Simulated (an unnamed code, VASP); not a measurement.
**ZnSe in VASP and in the unnamed code**

```
Zn Se
1.0
     0.00000    2.69080    2.69080
     2.69080    0.00000    2.69080
     2.69080    2.69080    0.00000
Zn Se
1 1
Cartesian
  0.0000 0.0000 0.0000
  1.3454 1.3454 1.3454
```

Change from the starting cell: hydrostatic strain -5.0%.

Alike in both runs: task single point; functional HSE06; k mesh 6 × 6 × 6; no spin polarisation.

```csv
,VASP,unnamed code
version,VASP 6.6.1,unnamed code
potentials or method,"VASP PAW PBE potentials, release 64 (Zn, Se)","plane waves, PAW"
plane-wave cutoff (eV),520,420
occupations,"gaussian, width 0.01 eV",fixed
valence electrons in the cell,18,28
```

```tsv
	VASP	unnamed code	unnamed code less VASP
gap on the k mesh at the Fermi level (eV)	3.14	3.14	+0.003
pressure (GPa)	15.8	15.8	-0.04
```

VASP's potentials hold 18 valence electrons a cell and the unnamed code's 28, so a difference there can come from the potentials and not from the codes. The unnamed code's warnings: stress exchange threshold loose, stress scf threshold loose.

How long it took:

|  | VASP | unnamed code |
| --- | --- | --- |
| wall time | not given | 73 s |
| run on | 1 core | 4 threads |
| processor | Intel Xeon 8259CL | Intel Xeon at 2.5 GHz (Skylake/Cascade Lake) |
| launch command | `mpirun -np 1 vasp_std > vasp.out` | `dft run input.yaml --threads 4 --pin off --max-ram 4608MiB --backend cpu --events-out ev --progress --plain --runs-dir out` |

Each run was timed once on a host shared with other jobs, which can slow it. A run may also have computed things that aren't shown. The unnamed code was a development build. These times show the scale of the cost.
